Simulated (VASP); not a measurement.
# TiIn2 in VASP: notebook

Runs on TiIn2. Level: PBE. Tasks: single point.

All numbers are computed with VASP 6.6.1; they aren't measurements. Logs are shortened: lines on timing, memory, paths and dates and some standing lists are left out, and cuts for length are marked.

## (1) The cell of the first run

It takes space group P4/mmm (No. 123, tetragonal). Conventional cell: a = 3.054 Å, b = 3.054 Å, c = 7.112 Å, α = 90.00°, β = 90.00°, γ = 90.00°. Ti (site symmetry 4/mmm) has 8 In at 3.01 Å and 4 Ti at 3.05 Å within 4.0 Å. Within 3.9 Å of In (site symmetry 4mm) lie 5 In at 2.92 to 3.05 Å and 4 Ti at 3.01 Å.

## (2) Single point, PBE

INCAR

```
PREC = Accurate
ENCUT = 520
EDIFF = 1E-6
ISMEAR = 0
SIGMA = 0.2
LREAL = False
LASPH = True
NELM = 60
ALGO = Fast
ISIF = 2
LWAVE = False
LCHARG = False
GGA = PE
NBANDS = 47
```

KPOINTS

```
Automatic mesh
0
Gamma
  8 4 4
```

POSCAR

```
TiIn2
1.0
    0.0000000000     -3.0539488566      0.0000000000
   -6.1078977132      0.0000000000      0.0000000000
    0.0000000000      0.0000000000     -7.1123485694
Ti In
2 4
Direct
    1.0000000000      1.0000000000      0.0000000000
    1.0000000000      0.5000000000      0.0000000000
    0.5000000000      0.7500000000      0.7055376991
    0.5000000000      0.2500000000      0.7055376991
    0.5000000000      0.7500000000      0.2944623009
    0.5000000000      0.2500000000      0.2944623009
```

Potentials or basis: VASP PAW PBE potentials, release 64 (Ti_sv, In_d).

The run is started by

```bash
cat potpaw_PBE.64/Ti_sv/POTCAR potpaw_PBE.64/In_d/POTCAR > POTCAR
mpirun -np 1 vasp_std > vasp.out
```

OUTCAR:

```text
PREC = Accurate
   ENCUT = 520
   EDIFF = 1E-6
   ISMEAR = 0
   LREAL = False
   LASPH = True
   NELM = 60
   ISIF = 2
   GGA = PE

 ion  position               nearest neighbor table
   1  0.000  0.000  0.000-   3 3.01   4 3.01   5 3.01   6 3.01   3 3.01   4 3.01   5 3.01   6 3.01

   2  0.000  0.500  0.000-   3 3.01   4 3.01   5 3.01   6 3.01   3 3.01   4 3.01   5 3.01   6 3.01

   3  0.500  0.750  0.706-   5 2.92   2 3.01   1 3.01   1 3.01   2 3.01   4 3.05   4 3.05
   4  0.500  0.250  0.706-   6 2.92   2 3.01   1 3.01   1 3.01   2 3.01   3 3.05   3 3.05
   5  0.500  0.750  0.294-   3 2.92   2 3.01   1 3.01   1 3.01   2 3.01   6 3.05   6 3.05
   6  0.500  0.250  0.294-   4 2.92   2 3.01   1 3.01   1 3.01   2 3.01   5 3.05   5 3.05

  LATTYP: Found a simple orthorhombic cell.
 ALAT       =     3.0539488566
 B/A-ratio  =     2.0000000000
 C/A-ratio  =     2.3289023174

  Lattice vectors:

 A1 = (   0.0000000000,  -3.0539488566,   0.0000000000)
 A2 = (  -6.1078977132,   0.0000000000,   0.0000000000)
 A3 = (   0.0000000000,   0.0000000000,  -7.1123485694)

Analysis of symmetry for initial positions (statically):
=====================================================================
 Subroutine PRICEL returns following result:

  LATTYP: Found a simple tetragonal cell.
 ALAT       =     3.0539488566
 C/A-ratio  =     2.3289023174

  Lattice vectors:

 A1 = (   0.0000000000,  -3.0539488566,   0.0000000000)
 A2 = (  -3.0539488566,   0.0000000000,   0.0000000000)
 A3 = (   0.0000000000,   0.0000000000,  -7.1123485694)

   2 primitive cells build up your supercell.

 Routine SETGRP: Setting up the symmetry group for a
 simple orthorhombic supercell.

 Subroutine GETGRP returns: Found  8 space group operations
 (whereof  8 operations were pure point group operations)
 out of a pool of  8 trial point group operations.

The static configuration has the point symmetry D_2h.

Analysis of symmetry for dynamics (positions and initial velocities):
=====================================================================
 Subroutine PRICEL returns following result:

  LATTYP: Found a simple tetragonal cell.
 ALAT       =     3.0539488566
 C/A-ratio  =     2.3289023174

  Lattice vectors:

 A1 = (   0.0000000000,  -3.0539488566,   0.0000000000)
 A2 = (  -3.0539488566,   0.0000000000,   0.0000000000)
 A3 = (   0.0000000000,   0.0000000000,  -7.1123485694)

[... 111 lines left out ...]
   EDIFF  = 0.1E-05   stopping-criterion for ELM
   LREAL  =      F    real-space projection
   EDIFFG = 0.1E-04   stopping-criterion for IOM
   NSW    =      0    number of steps for IOM
   IBRION =     -1    ionic relax: 0-MD 1-quasi-New 2-CG
   NFREE  =      0    steps in history (QN), initial steepest desc. (CG)
   ISIF   =      2    stress and relaxation
   ISYM   =      2    0-nonsym 1-usesym 2-fastsym
   POTIM  = 0.5000    time-step for ionic-motion
   TEBEG  =    0.0;   TEEND  =   0.0 temperature during run
   PSTRESS=    0.0 pullay stress
   NELECT =      76.0000    total number of electrons
   NUPDOWN=      -1.0000    fix difference up-down
   EMIN   =  10.00;   EMAX   =-10.00  energy-range for DOS
   EFERMI =   0.00;   METHOD = LEGACY
   ISMEAR =     0;   SIGMA  =   0.20  broadening in eV -4-tet -1-fermi 0-gaus
   EFERMI_NEDOS =   21; number of points for ismear=-14 and -15
   IALGO  =     68    algorithm
   IMIX   =      4    mixing-type and parameters
     AMIX     =   0.40;   BMIX     =  1.00
     AMIX_MAG =   1.60;   BMIX_MAG =  1.00
  volume/ion in A,a.u.               =      22.11       149.21
  Fermi-wavevector in a.u.,A,eV,Ry     =   1.359640  2.569347 25.152005  1.848620
  Thomas-Fermi vector in A             =   2.486370
   LORBIT       =      0    0 simple, 1 ext, 2 COOP (PROOUT), +10 PAW based schemes
   GGA     = PE    functional components
   LHFCALC =     F    Hartree Fock is set to
   AEXX    =    0.0000 exact exchange contribution
   IVDW    =     0    specifies the selected vdW correction
   LEPSILON=     F    determine dielectric tensor
   LRPA    =     F    only Hartree local field effects (RPA)
 non-spin polarized calculation
 RMM-DIIS sequential band-by-band and
 Gauss-broadening in eV      SIGMA  =   0.20
  energy-cutoff  :      520.00
  volume of cell :      132.67
 maximum number of plane-waves:      3619
 NGX is ok and might be reduce to    24
   NGX = 11   NGY = 23   NGZ = 27

 number of electron      75.9999992 magnetization

 Free energy of the ion-electron system (eV)
  ---------------------------------------------------
  ext. energy  EPLUGINS =         0.00000000
  ---------------------------------------------------
  free energy    TOTEN  =       -26.39848149 eV

  energy without entropy =      -26.28486717  energy(sigma->0) =      -26.34167433

 E-fermi :   8.0446     XC(G=0): -10.7752

 val. band max:        8.0212142224   @ k =   0.5000   0.2500   0.2500
 cond. band min:       8.0454621633   @ k =   0.2500   0.5000   0.2500
 fundamental gap:      0.0242479408
 Fermi energy:         8.0446144804

 k-point     1 :       0.0000    0.0000    0.0000
  band No.  band energies     occupation
      1     -48.8944      2.00000
      2     -48.8718      2.00000
      3     -25.2746      2.00000
      4     -25.2483      2.00000
      5     -25.2142      2.00000
      6     -24.9879      2.00000
[... 1189 lines left out ...]
     46      10.6173      0.00000
     47      10.9121      0.00000

 [... further k-points ...]

------------------------ aborting loop because EDIFF is reached ----------------------------------------

  FORCE on cell =-STRESS in cart. coord.  units (eV):
  Direction    XX          YY          ZZ          XY          YZ          ZX
  --------------------------------------------------------------------------------------
  -------------------------------------------------------------------------------------
  Total       -0.3426236     -0.3413224      0.6191535      0.0000000      0.0000000      0.0000000
  in kB       -4.1377223     -4.1220076      7.4772578      0.0000000      0.0000000      0.0000000
  external PRESSURE =      -0.2608240 kB  Pullay stress =       0.0000000 kB

 VOLUME and BASIS-vectors are now :
 -----------------------------------------------------------------------------
  energy-cutoff  :      520.00
  volume of cell :      132.67
      direct lattice vectors                 reciprocal lattice vectors
     0.000000000 -3.053948857  0.000000000     0.000000000 -0.327444907  0.000000000
    -6.107897713  0.000000000  0.000000000    -0.163722454  0.000000000  0.000000000
     0.000000000  0.000000000 -7.112348569     0.000000000  0.000000000 -0.140600533

 POSITION                                       TOTAL-FORCE (eV/Angst)
 -----------------------------------------------------------------------------------
      0.00000      0.00000      0.00000        -0.000000      0.000000     -0.000000
     -3.05395      0.00000      0.00000        -0.000000      0.000000     -0.000000
     -4.58092     -1.52697     -5.01803         0.000000     -0.000000      0.049962
     -1.52697     -1.52697     -5.01803         0.000000     -0.000000      0.049962
     -4.58092     -1.52697     -2.09432        -0.000000      0.000000     -0.049962
     -1.52697     -1.52697     -2.09432         0.000000      0.000000     -0.049962
 -----------------------------------------------------------------------------------
    total drift:                                0.000000     -0.000000     -0.000000

  FREE ENERGIE OF THE ION-ELECTRON SYSTEM (eV)
  ---------------------------------------------------
  free  energy   TOTEN  =       -26.3984814905 eV

  energy  without entropy=      -26.2848671694  energy(sigma->0) =      -26.34167433
```

stdout:

```text
POSCAR found type information on POSCAR TiIn
 POSCAR found :  2 types and       6 ions
 scaLAPACK will be used
 LDA part: xc-table for (Slater+PW92), standard interpolation
 POSCAR, INCAR and KPOINTS ok, starting setup
 FFT: planning ... GRIDC
 FFT: planning ... GRID_SOFT
 FFT: planning ... GRID
 WAVECAR not read
 entering main loop
WARNING in EDDRMM: call to ZHEGV failed, returncode =   6  3     25
WARNING in EDDRMM: call to ZHEGV failed, returncode =   6  3     14
WARNING in EDDRMM: call to ZHEGV failed, returncode =   6  3     32
WARNING in EDDRMM: call to ZHEGV failed, returncode =   6  3     20
WARNING in EDDRMM: call to ZHEGV failed, returncode =   8  4     29
WARNING in EDDRMM: call to ZHEGV failed, returncode =   6  3     13
WARNING in EDDRMM: call to ZHEGV failed, returncode =   8  4     16
```

It took 7.3 min on 1 thread of Intel Xeon 6975P-C (Granite Rapids), shared host; peak memory 0.38 GiB.

Results:

- Free energy: -26.3985 eV
- Pressure: 0.0 GPa
- Largest force: 0.050 eV/Å
- Band gap on the k mesh: zero (bands 38 and 39 overlap by 0.72 eV)

Forces in eV/Å, atoms in the order of the input:
```
Ti   0.000  0.000  0.000
Ti   0.000  0.000  0.000
In   0.000  0.000  0.050
In   0.000  0.000  0.050
In   0.000  0.000 -0.050
In   0.000  0.000 -0.050
```

Stress tensor (GPa, compression positive):
```
-0.41  0.00  0.00
 0.00 -0.41  0.00
 0.00  0.00  0.75
```

Caveat: spin-orbit coupling is left out, which moves the levels of the heavy elements.

## (3) Single point, PBE

INCAR

```
  ALGO = Fast
  EDIFF = 1E-7
  ENCUT = 520
  GGA = PE
  ISIF = 2
  ISMEAR = 0
  LASPH = T
  LCHARG = F
  LREAL = F
  LWAVE = F
  NBANDS = 26
  NELM = 60
  PREC = Accurate
  SIGMA = 0.1
```

KPOINTS

```
k-points
0
Gamma
  16 16 8
```

POSCAR

```
TiIn2
1.0
    3.0539488566      0.0000000000      0.0000000000
    0.0000000000      3.0539488566      0.0000000000
    0.0000000000      0.0000000000      7.1123485694
Ti In
1 2
Direct
    0.0000000000      0.0000000000      0.0000000000
    0.5000000000      0.5000000000      0.2944623009
    0.5000000000      0.5000000000      0.7055376991
```

Potentials or basis: VASP PAW PBE potentials, release 64 (Ti_sv, In_d).

The run is started by

```bash
cat potpaw_PBE.64/Ti_sv/POTCAR potpaw_PBE.64/In_d/POTCAR > POTCAR
mpirun -np 1 vasp_std > vasp.out
```

Run time: 8.6 min. Hardware: 1 thread of Intel Xeon 6975P-C (Granite Rapids), shared host; peak memory 0.45 GiB.

It converged, with:

| Property | Result |
| --- | --- |
| Free energy | -13.1675 eV |
| Pressure | 0.0 GPa |
| Band gap on the k mesh | zero (bands 19 and 20 overlap by 0.83 eV) |

Levels at points of the mesh, in eV from the Fermi level:
```tsv
k point	band 17	band 18	band 19	band 20	band 21	band 22
(0.00, 0.00, 0.00)	-4.38	-0.57	0.07	1.48	1.48	2.49
(0.50, 0.00, 0.00)	-3.94	-1.73	-1.11	-0.39	1.35	1.81
(0.50, 0.50, 0.00)	-1.18	-0.73	-0.73	-0.10	0.84	1.27
(0.00, 0.00, 0.50)	-1.71	-1.59	-0.57	1.45	1.45	2.12
(0.50, 0.00, 0.50)	-3.14	-3.08	-1.01	-0.21	1.36	1.81
(0.50, 0.50, 0.50)	-1.67	-1.00	0.29	0.29	0.90	2.37
```

Caveat: spin-orbit coupling is left out, which moves the levels of the heavy elements.

## (4) Single point, PBE

This run uses another cell than the first one, of 22.03 Å³/atom.

INCAR

```
ALGO = Fast
EDIFF = 1E-6
ENCUT = 520
GGA = PE
ISIF = 2
ISMEAR = 0
LASPH = T
LCHARG = F
LREAL = F
LWAVE = F
NBANDS = 47
NELM = 80
PREC = Accurate
SIGMA = 0.2
```

KPOINTS

```
k-points
0
Gamma
  8 4 4
```

POSCAR

```
TiIn2
1.0
   -0.0003541916     -3.0346488340      0.0000725537
   -6.0692829701     -0.0007124595      0.0000045176
   -0.0013592297     -0.0000238363     -7.1778120769
Ti In
2 4
Direct
    1.0000041596      1.0000053675      0.0000046255
    0.9999566796      0.5000027525     -0.0000023507
    0.4999883297      0.7501059466      0.7039239559
    0.4999997869      0.2501072412      0.7039237462
    0.4999945666      0.7498894874      0.2960734216
    0.5000564776      0.2498892049      0.2960766018
```

The run is started by

```bash
cat potpaw_PBE.64/Ti_sv/POTCAR potpaw_PBE.64/In_d/POTCAR > POTCAR
mpirun -np 1 vasp_std > vasp.out
```

Run time: 11 min. Hardware: 1 thread of Intel Xeon 6975P-C (Granite Rapids), shared host; peak memory 0.46 GiB.

Results (log left out):

| Item | Value |
| --- | --- |
| Free energy | -26.4045 eV |
| Pressure | -0.1 GPa |
| Band gap on the k mesh | zero (bands 38 and 39 overlap by 0.72 eV) |

Levels at points of the mesh, in eV from the Fermi level:
| k point | band 36 | band 37 | band 38 | band 39 | band 40 | band 41 |
| --- | --- | --- | --- | --- | --- | --- |
| (0.00, 0.00, 0.00) | -1.15 | -0.61 | -0.44 | -0.05 | 1.37 | 1.50 |
| (0.50, 0.00, 0.00) | -1.15 | -0.76 | -0.75 | -0.44 | -0.12 | 0.82 |
| (0.00, 0.50, 0.00) | -0.53 | 0.10 | 0.10 | 0.26 | 0.26 | 1.67 |
| (0.50, 0.50, 0.00) | -1.39 | -1.20 | -1.20 | 0.71 | 0.71 | 1.79 |
| (0.00, 0.00, 0.50) | -1.79 | -1.11 | -0.61 | -0.27 | 1.37 | 1.48 |
| (0.50, 0.00, 0.50) | -1.11 | -0.97 | -0.27 | 0.28 | 0.28 | 0.87 |
| (0.00, 0.50, 0.50) | -1.03 | -0.43 | -0.43 | 0.68 | 0.68 | 1.66 |
| (0.50, 0.50, 0.50) | -2.02 | -0.32 | -0.32 | 0.49 | 0.49 | 0.74 |

Caveat: spin-orbit coupling is left out, which moves the levels of the heavy elements.

## (5) The runs side by side

| cell | k mesh | smearing | further INCAR settings | gap on the mesh (eV) | pressure (GPa) |
| --- | --- | --- | --- | --- | --- |
| a = 3.054, b = 6.108, c = 7.112 Å, 6 atoms, atomic positions A | 8 × 4 × 4 | gaussian 0.2 eV | ALGO = Fast; EDIFF = 1e-06; NBANDS = 47 | none | 0.0 |
| a = 3.054, b = 3.054, c = 7.112 Å, 3 atoms, atomic positions B | 16 × 16 × 8 | gaussian 0.1 eV | ALGO = Fast; EDIFF = 1e-07; NBANDS = 26 | none | 0.0 |
| a = 3.035, b = 6.069, c = 7.178 Å, 6 atoms, atomic positions A | 8 × 4 × 4 | gaussian 0.2 eV | ALGO = Fast; EDIFF = 1e-06; NBANDS = 47 | none | -0.1 |

Alike in all rows: task single point; level PBE; potentials or basis VASP PAW PBE potentials, release 64 (Ti_sv, In_d); no spin polarisation; cutoff (eV) 520.

Caveats: spin-orbit coupling is left out, which moves the levels of the heavy elements.

Absolute energies hang on the potentials; compare differences alone.
